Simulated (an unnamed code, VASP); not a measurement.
# Mg3Sn3N in VASP and in the unnamed code

File INCAR:

```
SYSTEM = Mg3Sn3N
  PREC = Accurate
  ENCUT = 600
  EDIFF = 1E-6
  ISMEAR = 0
  SIGMA = 0.2
  LREAL = .False.
  LASPH = .True.
  NELM = 80
  ALGO = Normal
  ISIF = 3
  LWAVE = .False.
  LCHARG = .False.
  GGA = PE
  IBRION = 2
  NSW = 36
  EDIFFG = -0.08
```

KPOINTS

```
Automatic mesh
0
Gamma
  3 3 3
  0 0 0
```

The input POSCAR:

```
Mg3Sn3N
1.0
    7.9000000000      0.0000000000      0.0000000000
   -3.9500000000      6.8416006900      0.0000000000
    0.0000000000      0.0000000000      5.1300000000
Mg Sn N
6 6 2
Direct
    0.0000000000      0.2360000000      0.2500000000
    0.7640000000      0.0000000000      0.7500000000
    0.7640000000      0.7640000000      0.2500000000
    0.2360000000      0.2360000000      0.7500000000
    0.2360000000      0.0000000000      0.2500000000
    0.0000000000      0.7640000000      0.7500000000
    0.4000000000      0.0000000000      0.7500000000
    0.4000000000      0.4000000000      0.2500000000
    0.6000000000      0.6000000000      0.7500000000
    0.0000000000      0.6000000000      0.2500000000
    0.6000000000      0.0000000000      0.2500000000
    0.0000000000      0.4000000000      0.7500000000
    0.0000000000      0.0000000000      0.5000000000
    0.0000000000      0.0000000000      0.0000000000
```

Input for the unnamed code:

```yaml
crystal:
  lattice:
    - [7.9, 0.0, 0.0]
    - [-3.95, 6.84160069, 0.0]
    - [0.0, 0.0, 5.13]
  atoms:
    - { symbol: Mg, position: [0.0, 0.236, 0.25] }
    - { symbol: Mg, position: [0.764, 0.0, 0.75] }
    - { symbol: Mg, position: [0.764, 0.764, 0.25] }
    - { symbol: Mg, position: [0.236, 0.236, 0.75] }
    - { symbol: Mg, position: [0.236, 0.0, 0.25] }
    - { symbol: Mg, position: [0.0, 0.764, 0.75] }
    - { symbol: Sn, position: [0.4, 0.0, 0.75] }
    - { symbol: Sn, position: [0.4, 0.4, 0.25] }
    - { symbol: Sn, position: [0.6, 0.6, 0.75] }
    - { symbol: Sn, position: [0.0, 0.6, 0.25] }
    - { symbol: Sn, position: [0.6, 0.0, 0.25] }
    - { symbol: Sn, position: [0.0, 0.4, 0.75] }
    - { symbol: "N", position: [0.0, 0.0, 0.5] }
    - { symbol: "N", position: [0.0, 0.0, 0.0] }
basis:
  ecutwfc: 420
kpoints:
  mp_grid: { grid: [3, 3, 3] }
hamiltonian:
  xc: pbe
scf:
  occupations: { method: gaussian, width: 0.2 }
  lower_state_search: "off"
output:
  forces: true
  stress: true
  eigenvalues: true
relax:
  adjacent_minimum: "off"
  f_tol: 0.08
  max_steps: 16
  cell: { stress_tol: 0.8 }
```

Alike in both runs: task relaxation of cell and atoms; functional PBE; k mesh 3 × 3 × 3; occupations gaussian, width 0.2 eV; no spin polarisation.

|  | VASP | unnamed code |
| --- | --- | --- |
| version | VASP 6.6.1 | unnamed code |
| potentials or method | VASP PAW PBE potentials, release 64 (Mg, Sn_d, N), cutoff 600 eV | scalar-relativistic, plane waves, PAW |
| valence electrons in the cell | 106 | 154 |

VASP gave:

- gap on the k mesh at the Fermi level, each at its own relaxed structure (eV): none
- relaxed volume (Å³/atom): 23.44
- relaxed length of the cell vector where the two differ most in proportion (Å): 8.232

Problem. What did the unnamed code give for the same quantities?

Solution. gap on the k mesh at the Fermi level, each at its own relaxed structure (eV): none; relaxed volume (Å³/atom): 23.15; relaxed length of the cell vector where the two differ most in proportion (Å): 8.184.

A gap of «none» marks a metal or a gap that the smearing closes. VASP's potentials hold 106 valence electrons a cell and the unnamed code's 154, so a difference there can come from the potentials and not from the codes.

The k mesh is coarse, so the values compare programs but aren't converged. Noted on VASP's run: the volume moved by over 15 %.

Cost of the runs:

- unnamed code: 93 s of wall time on 1 thread of an Arm Neoverse V2, started by `dft run input.yaml --threads 1 --pin off --max-ram 2560MiB --backend cpu --events-out ev --progress --plain --runs-dir out`.

Each time is that of a single run on a host shared with other jobs, which can slow it. The unnamed code's time covers its whole relaxation, of 7 steps. The unnamed code was a development build.
